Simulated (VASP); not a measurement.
Mg: single point with LDA

Crystal: Mg.

```
Mg
1.0
     0.00000    3.42753    3.42753
     3.42753    0.00000    3.42753
     3.42753    3.42753    0.00000
Mg
2
Direct
  0.00000 0.00000 0.00000
  0.25000 0.25000 0.25000
```

This isn't the form of Mg at room conditions, which is hcp.

| Property | Result |
| --- | --- |
| Program | VASP 6.6.1 |
| Task | single point |
| Functional | LDA |
| Potentials or basis | VASP PAW LDA potentials, release 64 (Mg) |
| Cutoff | 600 eV |
| k mesh | 9 × 9 × 9 |
| Occupations | fermi-dirac, width 0.08 eV |
| Spin | no spin polarisation |
| Dipole correction | no |
| Further INCAR settings | ALGO = Normal; EDIFF = 1e-06; NBANDS = 9 |

- Pressure: -0.9 GPa
- Band gap on the k mesh: zero (bands 2 and 3 overlap by 3.61 eV)

Levels at points of the mesh, in eV from the Fermi level:
| k point | band 1 | band 2 | band 3 | band 4 | band 5 | band 6 | band 7 |
| --- | --- | --- | --- | --- | --- | --- | --- |
| (0.00, 0.00, 0.00) | -4.94 | 3.18 | 3.18 | 3.18 | 4.26 | 4.26 | 4.26 |

It took 32 s on 1 thread of Intel Xeon 8481C, on a shared host, peak memory 0.2 GiB.
